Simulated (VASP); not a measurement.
A run of VASP 6.6.1 is set up as follows.

POSCAR

```
TaN
1.0
    0.0000000000      2.1790013100      2.1790013100
    2.1790013100      0.0000000000      2.1790013100
    2.1790013100      2.1790013100      0.0000000000
Ta N
1 1
Direct
    0.5000000000      0.5000000000      0.5000000000
    0.0000000000      0.0000000000      0.0000000000
```

File INCAR.step1:

```
SYSTEM = TaN
PREC = Accurate
ENCUT = 660
ISMEAR = 0
SIGMA = 0.05
LREAL = .FALSE.
LASPH = .TRUE.
NELM = 200
ISPIN = 2
MAGMOM = 2 0
LMAXMIX = 4
NBANDS = 19
GGA = PE
ALGO = Normal
EDIFF = 1E-5
LWAVE = .TRUE.
LCHARG = .FALSE.
GGA_COMPAT = .FALSE.
```

File INCAR.step2:

```
SYSTEM = TaN
PREC = Accurate
ENCUT = 660
EDIFF = 1E-6
ISMEAR = 0
SIGMA = 0.05
LREAL = .FALSE.
LASPH = .TRUE.
NELM = 200
ALGO = Normal
ISIF = 2
LWAVE = .FALSE.
LCHARG = .FALSE.
ISPIN = 2
MAGMOM = 2 0
LORBIT = 11
LMAXMIX = 4
METAGGA = R2SCAN
LMIXTAU = .TRUE.
NBANDS = 19
ISTART = 1
GGA_COMPAT = .FALSE.
```

The input KPOINTS:

```
regular mesh
0
G
  7 7 7
  0 0 0
```

Potentials or basis: VASP PAW PBE potentials, release 64 (Ta_pv, N).

Command:

```sh
$ cat potpaw_PBE.64/Ta_pv/POTCAR potpaw_PBE.64/N/POTCAR > POTCAR
$ cp INCAR.step1 INCAR
$ mpirun -np 1 vasp_std > vasp.out
$ cp INCAR.step2 INCAR
$ mpirun -np 1 vasp_std > vasp.out
```

Problem. Estimate the net moment.

Solution. 0.00 μB per cell.

Problem. Estimate the band gap on the k mesh.

Solution. Zero (filled and empty bands overlap).

Problem. What does it give for the pressure?

Solution. 11.7 GPa.

Caveat: the cell stands under pressure; the PAW data sets were made with another functional, which shifts forces and pressure a little; spin-orbit coupling is left out, which moves the levels of the heavy elements.

The r2SCAN single point behind this (2 atoms in its input) took 77 s of wall time on one MPI rank of Intel Xeon 8481C. The host was shared, so the time is rough.
